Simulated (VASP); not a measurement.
# Hg2O (P-6m2) in VASP: single point with PBE

Aim: the single point of Hg2O with PBE.

Program: VASP 6.6.1. These are calculated values, not measurements. Logs are shortened: lines on timing, memory, paths and dates and some standing lists are left out, and cuts for length are marked.

## (1) The cell of the first run

It takes space group P-6m2 (No. 187, hexagonal). The conventional cell has a = 3.792 Å, b = 3.792 Å, c = 6.171 Å, α = 90.00°, β = 90.00°, γ = 120.00°. Hg (site symmetry -6m2) has 3 O at 2.19 Å within 2.9 Å. Hg (site symmetry -6m2) has 2 O at 3.09 Å and 12 Hg at 3.78 to 3.79 Å within 4.1 Å. O (site symmetry -6m2) has 3 Hg at 2.19 Å within 2.9 Å.

The cell was generated, and may not be a known phase.

## (2) Single point, PBE

Input file INCAR:

```
SYSTEM = Hg2O
PREC     = Accurate       ! precision mode
ENCUT    = 700            ! plane-wave cutoff, eV
EDIFF    = 1E-6           ! SCF threshold, eV
ISMEAR   = 0              ! smearing method
SIGMA    = 0.15           ! smearing width, eV
LREAL    = .False.        ! projectors in reciprocal space
LASPH    = .True.         ! aspherical terms in the spheres
NELM     = 120            ! most SCF steps
ALGO     = Normal         ! electronic algorithm
ISIF     = 2              ! what is computed and relaxed
LWAVE    = .False.        ! write WAVECAR
LCHARG   = .False.        ! write CHGCAR
GGA      = PE             ! functional
NBANDS   = 30             ! bands
GGA_COMPAT= .False.
```

Input file KPOINTS:

```
regular mesh
0
Gamma
  4 4 3
  0 0 0
```

Input file POSCAR:

```
Hg2O
1.0
    3.7917536210      0.0000000000      0.0000000000
   -1.8958768105      3.2837549607      0.0000000000
    0.0000000000      0.0000000000      6.1708012976
Hg O
2 1
Direct
    0.3333333333      0.6666666667      0.5000000000
    0.6666666667      0.3333333333      0.0000000000
    0.6666666667      0.3333333333      0.5000000000
```

Potentials or basis: VASP PAW PBE potentials, release 64 (Hg_sv_GW, O).

Launch:

```console
> cat potpaw_PBE.64/Hg_sv_GW/POTCAR potpaw_PBE.64/O/POTCAR > POTCAR
> mpirun -np 1 vasp_std > vasp.out
```

OUTCAR:

```text
SYSTEM = Hg2O
   PREC = Accurate
   ENCUT = 700
   EDIFF = 1E-6
   ISMEAR = 0
   LREAL = .False.
   LASPH = .True.
   NELM = 120
   ISIF = 2
   GGA = PE

 ion  position               nearest neighbor table
   1  0.333  0.667  0.500-   3 2.19   3 2.19   3 2.19
   2  0.667  0.333  0.000-
   3  0.667  0.333  0.500-   1 2.19   1 2.19   1 2.19

  LATTYP: Found a hexagonal cell.
 ALAT       =     3.7917536210
 C/A-ratio  =     1.6274267567

  Lattice vectors:

 A1 = (   3.7917536210,   0.0000000000,   0.0000000000)
 A2 = (  -1.8958768105,   3.2837549607,   0.0000000000)
 A3 = (   0.0000000000,   0.0000000000,   6.1708012976)

Analysis of symmetry for initial positions (statically):
=====================================================================
 Subroutine PRICEL returns:
 Original cell was already a primitive cell.

 Routine SETGRP: Setting up the symmetry group for a
 hexagonal supercell.

 Subroutine GETGRP returns: Found 12 space group operations
 (whereof 12 operations were pure point group operations)
 out of a pool of 24 trial point group operations.

The static configuration has the point symmetry D_3h.

Analysis of symmetry for dynamics (positions and initial velocities):
=====================================================================
 Subroutine PRICEL returns:
 Original cell was already a primitive cell.

 Routine SETGRP: Setting up the symmetry group for a
 hexagonal supercell.

 Subroutine GETGRP returns: Found 12 space group operations
 (whereof 12 operations were pure point group operations)
 out of a pool of 24 trial point group operations.

The dynamic configuration has the point symmetry D_3h.

 Subroutine INISYM returns: Found 12 space group operations
 (whereof 12 operations are pure point group operations),
 and found     1 'primitive' translations

----------------------------------------------------------------------------------------

                                     Primitive cell

  volume of cell :      76.8338

  direct lattice vectors                    reciprocal lattice vectors
     3.791753621  0.000000000  0.000000000     0.263730216  0.152264711  0.000000000
    -1.895876810  3.283754961  0.000000000     0.000000000  0.304529422  0.000000000
     0.000000000  0.000000000  6.170801298     0.000000000  0.000000000  0.162053508

  length of vectors
     3.791753621  3.791753621  6.170801298     0.304529422  0.304529422  0.162053508

  position of ions in fractional coordinates (direct lattice)
     0.333333333  0.666666667  0.500000000
     0.666666667  0.333333333  0.000000000
     0.666666667  0.333333333  0.500000000

  ion indices of the primitive-cell ions
   primitive index   ion index
                 1           1
                 2           2
                 3           3

----------------------------------------------------------------------------------------

 KPOINTS: regular mesh

Automatic generation of k-mesh.
 Grid dimensions read from file:
 generate k-points for:    4    4    3

 Generating k-lattice:

  Cartesian coordinates                     Fractional coordinates (reciprocal lattice)
     0.065932554  0.038066178  0.000000000     0.250000000  0.000000000  0.000000000
     0.000000000  0.076132355  0.000000000     0.000000000  0.250000000  0.000000000
     0.000000000  0.000000000  0.054017836     0.000000000  0.000000000  0.333333333

  Length of vectors
     0.076132355  0.076132355  0.054017836

  Shift w.r.t. Gamma in fractional coordinates (k-lattice)
     0.000000000  0.000000000  0.000000000

 Subroutine IBZKPT returns following result:
 ===========================================

 Found      8 irreducible k-points:

 Following reciprocal coordinates:
            Coordinates               Weight
  0.000000  0.000000  0.000000      1.000000
  0.250000  0.000000  0.000000      6.000000
  0.500000  0.000000  0.000000      3.000000
  0.250000  0.250000  0.000000      6.000000
  0.000000  0.000000  0.333333      2.000000
  0.250000  0.000000  0.333333     12.000000
  0.500000  0.000000  0.333333      6.000000
  0.250000  0.250000  0.333333     12.000000
   k-points           NKPTS =      8   k-points in BZ     NKDIM =      8   number of bands    NBANDS=     30
   number of dos      NEDOS =    301   number of ions     NIONS =      3
   total plane-waves  NPLWV =  69984
   dimension x,y,z NGX =    36 NGY =   36 NGZ =   54
   dimension x,y,z NGXF=    72 NGYF=   72 NGZF=  108
   ions per type =               2   1
   NGX,Y,Z   is equivalent  to a cutoff of  15.78, 15.78, 14.55 a.u.
   NGXF,Y,Z  is equivalent  to a cutoff of  31.57, 31.57, 29.10 a.u.
 SYSTEM =  Hg2O
   PREC   = accura    normal or accurate (medium, high low for compatibility)
   ISTART =      0    job   : 0-new  1-cont  2-samecut
   ICHARG =      2    charge: 1-file 2-atom 10-const
   ISPIN  =      1    spin polarized calculation?
   LNONCOLLINEAR =      F non collinear calculations
   LSORBIT =      F    spin-orbit coupling
   LASPH  =      T    aspherical Exc in radial PAW
   ENCUT  =  700.0 eV  51.45 Ry    7.17 a.u.   8.18  8.18 13.31*2*pi/ulx,y,z
   NELM   =    120;   NELMIN=  2; NELMDL= -5     # of ELM steps
   EDIFF  = 0.1E-05   stopping-criterion for ELM
   LREAL  =      F    real-space projection
   EDIFFG = 0.1E-04   stopping-criterion for IOM
   NSW    =      0    number of steps for IOM
   IBRION =     -1    ionic relax: 0-MD 1-quasi-New 2-CG
   NFREE  =      0    steps in history (QN), initial steepest desc. (CG)
   ISIF   =      2    stress and relaxation
   ISYM   =      2    0-nonsym 1-usesym 2-fastsym
   POTIM  = 0.5000    time-step for ionic-motion
   TEBEG  =    0.0;   TEEND  =   0.0 temperature during run
   PSTRESS=    0.0 pullay stress
   NELECT =      46.0000    total number of electrons
   NUPDOWN=      -1.0000    fix difference up-down
   EMIN   =  10.00;   EMAX   =-10.00  energy-range for DOS
   EFERMI =   0.00;   METHOD = LEGACY
   ISMEAR =     0;   SIGMA  =   0.15  broadening in eV -4-tet -1-fermi 0-gaus
   EFERMI_NEDOS =   21; number of points for ismear=-14 and -15
   IALGO  =     38    algorithm
   IMIX   =      4    mixing-type and parameters
     AMIX     =   0.40;   BMIX     =  1.00
     AMIX_MAG =   1.60;   BMIX_MAG =  1.00
  volume/ion in A,a.u.               =      25.61       172.83
  Fermi-wavevector in a.u.,A,eV,Ry     =   1.379780  2.607407 25.902689  1.903794
  Thomas-Fermi vector in A             =   2.504718
   LORBIT       =      0    0 simple, 1 ext, 2 COOP (PROOUT), +10 PAW based schemes
   GGA     = PE    functional components
   LHFCALC =     F    Hartree Fock is set to
   AEXX    =    0.0000 exact exchange contribution
   IVDW    =     0    specifies the selected vdW correction
   LEPSILON=     F    determine dielectric tensor
   LRPA    =     F    only Hartree local field effects (RPA)
 non-spin polarized calculation
 Gauss-broadening in eV      SIGMA  =   0.15
  energy-cutoff  :      700.00
  volume of cell :       76.83
 maximum number of plane-waves:      3273
 NGX is ok and might be reduce to    36

 number of electron      46.0000001 magnetization

 Free energy of the ion-electron system (eV)
  ---------------------------------------------------
  ext. energy  EPLUGINS =         0.00000000
  ---------------------------------------------------
  free energy    TOTEN  =        -5.43912463 eV

  energy without entropy =       -5.42321779  energy(sigma->0) =       -5.43117121

 E-fermi :   1.7353     XC(G=0):  -9.2472

 val. band max:        1.6410364032   @ k =   0.5000   0.0000   0.3333
 cond. band min:       1.8389021167   @ k =   0.0000   0.0000   0.0000
 fundamental gap:      0.1978657135
 Fermi energy:         1.7352583681

 k-point     1 :       0.0000    0.0000    0.0000
  band No.  band energies     occupation
      1    -111.8960      2.00000
      2    -111.4382      2.00000
      3     -60.3382      2.00000
      4     -60.2449      2.00000
      5     -60.2449      2.00000
      6     -59.8043      2.00000
[... 22 lines left out ...]
     29      12.7474      0.00000
     30      13.5034      0.00000

 k-point     2 :       0.2500    0.0000    0.0000
  band No.  band energies     occupation
      1    -111.8960      2.00000
      2    -111.4382      2.00000
      3     -60.3380      2.00000
      4     -60.2464      2.00000
      5     -60.2452      2.00000
      6     -59.8054      2.00000
[... 22 lines left out ...]
     29      11.4137      0.00000
     30      14.0474      0.00000

 k-point     3 :       0.5000    0.0000    0.0000
  band No.  band energies     occupation
      1    -111.8960      2.00000
      2    -111.4382      2.00000
      3     -60.3379      2.00000
      4     -60.2480      2.00000
      5     -60.2456      2.00000
      6     -59.8066      2.00000
[... 22 lines left out ...]
     29       9.2651      0.00000
     30      13.3327      0.00000

 k-point     4 :       0.2500    0.2500    0.0000
  band No.  band energies     occupation
      1    -111.8960      2.00000
      2    -111.4382      2.00000
      3     -60.3379      2.00000
      4     -60.2474      2.00000
      5     -60.2462      2.00000
      6     -59.8062      2.00000
[... 22 lines left out ...]
     29       9.9770      0.00000
     30      11.3977      0.00000

 k-point     5 :       0.0000    0.0000    0.3333
  band No.  band energies     occupation
      1    -111.8960      2.00000
      2    -111.4382      2.00000
      3     -60.3381      2.00000
      4     -60.2448      2.00000
      5     -60.2448      2.00000
      6     -59.8043      2.00000
[... 22 lines left out ...]
     29      12.5453      0.00000
     30      12.5453      0.00000

 k-point     6 :       0.2500    0.0000    0.3333
  band No.  band energies     occupation
      1    -111.8960      2.00000
      2    -111.4382      2.00000
      3     -60.3380      2.00000
      4     -60.2464      2.00000
      5     -60.2453      2.00000
      6     -59.8054      2.00000
[... 22 lines left out ...]
     29      10.7651      0.00000
     30      13.0393      0.00000

 k-point     7 :       0.5000    0.0000    0.3333
  band No.  band energies     occupation
      1    -111.8960      2.00000
      2    -111.4382      2.00000
      3     -60.3379      2.00000
      4     -60.2480      2.00000
      5     -60.2457      2.00000
      6     -59.8066      2.00000
[... 22 lines left out ...]
     29      10.1497      0.00000
     30      12.2595      0.00000

 k-point     8 :       0.2500    0.2500    0.3333
  band No.  band energies     occupation
      1    -111.8960      2.00000
      2    -111.4382      2.00000
      3     -60.3379      2.00000
      4     -60.2474      2.00000
      5     -60.2462      2.00000
      6     -59.8062      2.00000
[... 22 lines left out ...]
     29       9.8221      0.00000
     30      12.6131      0.00000

------------------------ aborting loop because EDIFF is reached ----------------------------------------

  FORCE on cell =-STRESS in cart. coord.  units (eV):
  Direction    XX          YY          ZZ          XY          YZ          ZX
  --------------------------------------------------------------------------------------
  -------------------------------------------------------------------------------------
  Total       -0.1969877     -0.1969877      0.2904383     -0.0000000     -0.0000000      0.0000000
  in kB       -4.1076868     -4.1076868      6.0563653     -0.0000000     -0.0000000      0.0000000
  external PRESSURE =      -0.7196694 kB  Pullay stress =       0.0000000 kB

 VOLUME and BASIS-vectors are now :
 -----------------------------------------------------------------------------
  energy-cutoff  :      700.00
  volume of cell :       76.83
      direct lattice vectors                 reciprocal lattice vectors
     3.791753621  0.000000000  0.000000000     0.263730216  0.152264711  0.000000000
    -1.895876810  3.283754961  0.000000000     0.000000000  0.304529422  0.000000000
     0.000000000  0.000000000  6.170801298     0.000000000  0.000000000  0.162053508

 POSITION                                       TOTAL-FORCE (eV/Angst)
 -----------------------------------------------------------------------------------
     -0.00000      2.18917      3.08540         0.000000      0.000000      0.000000
      1.89588      1.09458      0.00000        -0.000000      0.000000      0.000000
      1.89588      1.09458      3.08540         0.000000     -0.000000      0.000000
 -----------------------------------------------------------------------------------
    total drift:                                0.000000     -0.000000      0.000000

  FREE ENERGIE OF THE ION-ELECTRON SYSTEM (eV)
  ---------------------------------------------------
  free  energy   TOTEN  =        -5.4391246277 eV

  energy  without entropy=       -5.4232177895  energy(sigma->0) =       -5.43117121
```

Wall time 30 s (1 thread of Intel Xeon Platinum 8559C (Emerald Rapids), shared host); peak memory 0.26 GiB.

Results:

```
Free energy            : -5.4391 eV
Pressure               : -0.1 GPa
Band gap on the k mesh : zero (bands 23 and 24 overlap by 0.01 eV)
```

Caveat: the k points lie up to 0.48 Å⁻¹ apart; semilocal functionals underestimate gaps, and a narrow one can read as zero; spin-orbit coupling is left out, which moves the levels of the heavy elements.

The gap in the log of VASP goes by the Fermi energy; the results here count the filled bands.